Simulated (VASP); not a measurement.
Input of a VASP 6.6.1 run:

Contents of INCAR:

```
  ALGO = All
  EDIFF = 1E-6
  ENCUT = 800
  GGA = PS
  GGA_COMPAT = False
  ISEARCH = 1
  ISIF = 2
  ISMEAR = 0
  ISPIN = 2
  KPAR = 4
  LASPH = True
  LCHARG = False
  LDAU = True
  LDAUJ = 0 0 0
  LDAUL = 2 2 -1
  LDAUPRINT = 1
  LDAUTYPE = 2
  LDAUU = 7 7 0
  LMAXMIX = 4
  LORBIT = 11
  LREAL = False
  LWAVE = False
  MAGMOM = 2.57 -0.45 -0.28 -0.22 -0.28 -0.22
  NBANDS = 36
  NELM = 300
  PREC = Accurate
  SIGMA = 0.05
```

The input KPOINTS:

```
k-points
0
Gamma
  4 4 6
```

POSCAR

```
CrIrO4
1.0
    3.1512759500     -3.1679963600      0.0000000000
    3.1512759500      3.1679963600      0.0000000000
    0.0000000000      0.0000000000      3.0650749000
Cr Ir O
1 1 4
Direct
    0.0000000000      0.0000000000      0.5000000000
    0.5000000000      0.5000000000      0.0000000000
    0.8092463800      0.8092463800      0.0000000000
    0.6982636500      0.3017363500      0.5000000000
    0.1907536200      0.1907536200      0.0000000000
    0.3017363500      0.6982636500      0.5000000000
```

Potentials or basis: VASP PAW PBE potentials, release 64 (Cr_pv, Ir, O).

The run is started by

```sh
$ cat potpaw_PBE.64/Cr_pv/POTCAR potpaw_PBE.64/Ir/POTCAR potpaw_PBE.64/O/POTCAR > POTCAR
$ mpirun -np 4 vasp_std > vasp.out
```

(1) What does it give for the site moments?

(2) Predict the pressure.

## Answers

(1) Cr -0.16; Ir -21.73; O +0.56, +0.76 (each value once) μB.

(2) -94.0 GPa.

Caveat: the stress differs along the axes, from -109 to -77 GPa; the PAW data sets were made with another functional, which shifts forces and pressure a little; a cell with one magnetic atom can't hold antiferromagnetic order, which such compounds often take.

The PBEsol+U single point behind this (6 atoms in its input) took 14 min of wall time on 4 MPI ranks of Intel Xeon Platinum 8259CL (Skylake/Cascade Lake). The host was shared with other jobs, which can slow a run.
